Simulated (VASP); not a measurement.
Write the native input for VASP 6.6.1 that does the following.

```
Task                   : single point
Functional             : PBEsol
Potentials or basis    : VASP PAW PBE potentials, release 64 (Ti_sv, C)
Cutoff                 : 600 eV
k mesh                 : 16 × 16 × 16
Occupations            : gaussian, width 0.1 eV
Spin                   : no spin polarisation
Dipole correction      : no
Further INCAR settings : ALGO = Normal; EDIFF = 1e-06; NBANDS = 15
```

The structure of TiC lies in POSCAR:

```
TiC
1.0
    0.0000000000      2.1464557872      2.1464557872
    2.1464557872      0.0000000000      2.1464557872
    2.1464557872      2.1464557872      0.0000000000
Ti C
1 1
Direct
    0.0000000000      0.0000000000      0.0000000000
    0.5000000000      0.5000000000      0.5000000000
```

One way to write it, as run:

INCAR

```
PREC     = Accurate       # precision mode
ENCUT    = 600            # plane-wave cutoff, eV
EDIFF    = 1E-6           # SCF threshold, eV
ISMEAR   = 0              # smearing method
SIGMA    = 0.1            # smearing width, eV
LREAL    = False          # projectors in reciprocal space
LASPH    = True           # aspherical terms in the spheres
NELM     = 120            # most SCF steps
ALGO     = Normal         # electronic algorithm
ISIF     = 2              # what is computed and relaxed
LWAVE    = False          # write WAVECAR
LCHARG   = False          # write CHGCAR
GGA      = PS             # functional
NBANDS   = 15             # bands
GGA_COMPAT= False
```

KPOINTS

```
regular mesh
0
Gamma
  16 16 16
```

Potentials or basis: VASP PAW PBE potentials, release 64 (Ti_sv, C).

Launch:

```sh
$ cat potpaw_PBE.64/Ti_sv/POTCAR potpaw_PBE.64/C/POTCAR > POTCAR
$ mpirun -np 1 vasp_std > vasp.out
```

Results of the run:

```
Pressure               : 0.2 GPa
Band gap on the k mesh : zero (bands 8 and 9 overlap by 1.09 eV)
```

Caveat: the PAW data sets were made with another functional, which shifts forces and pressure a little.

It took 28 s on 1 thread of Intel Xeon 8481C (shared host), peak memory 0.18 GiB.
